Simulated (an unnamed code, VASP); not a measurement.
Two plane-wave programs on NaCd4P3

INCAR

```
SYSTEM = NaCd4P3
ALGO = Normal
EDIFF = 1E-6
ENCUT = 520
GGA = PE
ISIF = 2
ISMEAR = -1
LASPH = .True.
LCHARG = .True.
LELF = .True.
LREAL = .False.
LVHAR = .True.
LWAVE = .False.
NBANDS = 45
NELM = 80
PREC = Accurate
SIGMA = 0.1
```

File KPOINTS:

```
k-points
0
Gamma
  5 5 5
  0 0 0
```

POSCAR

```
NaCd4P3
1.0
    2.1516030000      3.7266790000      0.0000000000
   -2.1516030000      3.7266790000      0.0000000000
    0.0000000000     -2.4844530000     10.8454400000
Na Cd P
1 4 3
Direct
    0.5000000000      0.5000000000      0.5000000000
    0.0956800000      0.0956800000      0.2870400000
    0.9043200000      0.9043200000      0.7129600000
    0.2990800000      0.2990800000      0.8972400000
    0.7009200000      0.7009200000      0.1027600000
    0.2205300000      0.2205300000      0.6615900000
    0.7794700000      0.7794700000      0.3384100000
    0.0000000000      0.0000000000      0.0000000000
```

Input for the unnamed code:

```yaml
crystal:
  lattice:
    - [2.151603, 3.726679, 0.0]
    - [-2.151603, 3.726679, 0.0]
    - [0.0, -2.484453, 10.84544]
  atoms:
    - { symbol: Na, position: [0.5, 0.5, 0.5] }
    - { symbol: Cd, position: [0.09568, 0.09568, 0.28704] }
    - { symbol: Cd, position: [0.90432, 0.90432, 0.71296] }
    - { symbol: Cd, position: [0.29908, 0.29908, 0.89724] }
    - { symbol: Cd, position: [0.70092, 0.70092, 0.10276] }
    - { symbol: P, position: [0.22053, 0.22053, 0.66159] }
    - { symbol: P, position: [0.77947, 0.77947, 0.33841] }
    - { symbol: P, position: [0.0, 0.0, 0.0] }
  symmetry: { tolerance: 0.0003 }
kpoints:
  mp_grid: { grid: [5, 5, 5], shift: [0, 0, 0] }
magnetization:
  spin_polarized: false
scf:
  occupations: { method: fermi_dirac }
hamiltonian:
  pseudopotentials: { kind: paw }
  xc: pbe
basis:
  ecutwfc: 420
output:
  forces: true
  stress: true
  eigenvalues: true
```

Alike in both runs: task single point; functional PBE; k mesh 5 × 5 × 5; no spin polarisation.

```csv
,VASP,unnamed code
version,VASP 6.6.1,unnamed code
potentials or method,"VASP PAW PBE potentials, release 64 (Na_pv, Cd, P)",PAW plane waves
plane-wave cutoff (eV),520,420
occupations,"fermi-dirac, width 0.1 eV",fermi-dirac
valence electrons in the cell,70,104
```

```tsv
	VASP	unnamed code	unnamed code less VASP
gap on the k mesh at the Fermi level (eV)	none	none	-
pressure (GPa)	4.1	3.8	-0.31
rms of the force components (eV/Å)	0.089	0.079	-0.0099
```

Atom by atom the forces differ by 0.013 eV/Å (rms over components). A gap of «none» marks a metal or a gap that the smearing closes. VASP's potentials hold 70 valence electrons a cell and the unnamed code's 104, so a difference there can come from the potentials and not from the codes. The unnamed code's warnings: structure snapped to symmetry.

Run times:

- unnamed code: 4.9 s of wall time on 1 thread of an Intel Xeon 6975P-C (Granite Rapids), started by `dft run input.yaml --threads 1 --pin off --max-ram 2560MiB --backend cpu --events-out ev --progress --plain --runs-dir out`.

Each time is that of a single run on a host shared with other jobs, which can slow it. A run may also have computed things that aren't shown. The unnamed code was a development build. These times show the scale of the cost.
